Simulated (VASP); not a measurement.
LiF, 2 atoms in the cell. It takes space group R-3m (No. 166, trigonal). Conventional cell: a = 2.814 Å, b = 2.814 Å, c = 6.945 Å, α = 90.00°, β = 90.00°, γ = 120.00°. Within 2.6 Å of Li (site symmetry -3m) lie 6 F at 1.99 Å. Within 2.6 Å of F (site symmetry -3m) lie 6 Li at 1.99 Å.  This cell differs from its parent crystal: equal xy, yz and zx engineering shears of +0.5 %.

| Property | Result |
| --- | --- |
| Program | VASP 6.6.1 |
| Task | single point |
| Functional | r2SCAN |
| Potentials or basis | VASP PAW PBE potentials, release 64 (Li_sv, F) |
| Cutoff | 830 eV |
| k mesh | 10 × 10 × 10 |
| Occupations | gaussian, width 0.01 eV |
| Spin | no spin polarisation |
| Dipole correction | no |
| Further INCAR settings | ALGO = Normal; EDIFF = 1e-06; NBANDS = 12 |

Potentials or basis: VASP PAW PBE potentials, release 64 (Li_sv, F).

Command:

```bash
$ cat potpaw_PBE.64/Li_sv/POTCAR potpaw_PBE.64/F/POTCAR > POTCAR
$ cp INCAR.step1 INCAR
$ mpirun -np 1 vasp_std > vasp.out
$ cp INCAR.step2 INCAR
$ mpirun -np 1 vasp_std > vasp.out
```

Hardware: 1 thread of Intel Xeon 8481C, with other jobs on the host.

**Question.** Estimate the wall time of this run.

**Answer.** Run time: 3 min on 1 thread of Intel Xeon 8481C (shared host), peak memory 0.18 GiB. Counts: k points 116.
